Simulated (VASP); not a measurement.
The system is CdAs2C.

```
Cd As C
1.0
     3.67636    0.00000    0.00000
     0.00000    3.67636    0.00000
     0.00000    0.00000    5.19915
Cd As C
1 2 1
Direct
  0.00000 0.00000 0.00000
  0.00000 0.50000 0.25000
  0.50000 0.00000 0.75000
  0.50000 0.50000 0.50000
```

```yaml
Program: VASP 6.6.1
Task: relaxation of cell and atoms
Functional: PBEsol
Potentials_or_basis: VASP PAW PBE potentials, release 64 (Cd_sv_GW, As_d, C)
Cutoff: 700 eV
k_mesh: 6 × 6 × 4
Occupations: fermi-dirac, width 0.03 eV
Spin: no spin polarisation
```

At the start: pressure 19.8 GPa; volume 17.57 Å³/atom.

Problem. Where does the relaxation end?

Solution. Over 25 steps the energy falls by 865.8 meV/atom and the volume is 18.07 Å³/atom (+2.8 %); space group P-4m2 (No. 115, to 0.1 Å) before and after.

The path:
| step | energy change (eV) | largest force (eV/Å) | pressure (GPa) | volume (Å³) |
| --- | --- | --- | --- | --- |
| 1 | 0.0000 | 6.2806 | 19.80 | 70.27 |
| 2 | -1.5495 | 0.3571 | -10.87 | 94.74 |
| 3 | -1.8850 | 1.5310 | -6.18 | 85.62 |
| 4 | -2.4202 | 0.5245 | -3.10 | 79.59 |
| 5 | -2.5707 | 0.3104 | 0.62 | 75.46 |
| 6 | -2.5726 | 0.4304 | 1.19 | 74.96 |
| 7 | -2.7252 | 0.5716 | 0.76 | 75.06 |
| 8 | -2.8049 | 0.6706 | 0.73 | 74.24 |
| 9 | -2.8694 | 0.4533 | 0.91 | 73.48 |
| 10 | -3.2203 | 0.2808 | 1.59 | 71.28 |
| 11 | -2.3942 | 2.0313 | 4.63 | 64.58 |
| 12 | -3.3365 | 0.5138 | 2.19 | 70.23 |
| 13 | -3.3312 | 1.1446 | 2.93 | 68.07 |
| 14 | -3.3788 | 0.8250 | 2.58 | 69.16 |
| 15 | -3.3765 | 0.8967 | 2.63 | 68.91 |
| 16 | -3.0920 | 0.7983 | -8.25 | 75.31 |
| 17 | -3.4241 | 0.7249 | -0.32 | 70.93 |
| 18 | -3.4253 | 0.7273 | 0.26 | 70.58 |
| 19 | -3.3879 | 1.2291 | 3.64 | 71.87 |
| 20 | -3.4581 | 0.0426 | 1.50 | 71.10 |
| 21 | -3.4504 | 0.1296 | -2.33 | 74.16 |
| 22 | -3.4632 | 0.0241 | -0.07 | 72.27 |
| 23 | -3.4632 | 0.0225 | -0.02 | 72.25 |
| 24 | -3.4632 | 0.0285 | 0.08 | 72.30 |
| 25 | -3.4632 | 0.0023 | 0.01 | 72.27 |

Final structure:
```
Cd As C
1.0
     2.99604    0.00000    0.00000
     0.00000    2.99604    0.00000
     0.00000    0.00000    8.05123
Cd As C
1 2 1
Cartesian
  0.0000 0.0000 0.0000
  0.0000 1.4980 2.7489
  1.4980 0.0000 5.3023
  1.4980 1.4980 4.0256
```

Caveat: a cell axis changed by over 15 % at a fixed basis, so the end point is rough; the PAW data sets were made with another functional, which shifts forces and pressure a little.

The PBEsol cell relaxation behind this (4 atoms in its input) needed 25 min (wall time) on one MPI rank of Intel Xeon Platinum 8488C (Sapphire Rapids). The command was `mpirun -np 1 vasp_std > vasp.out`. The host was shared, so the time is rough.
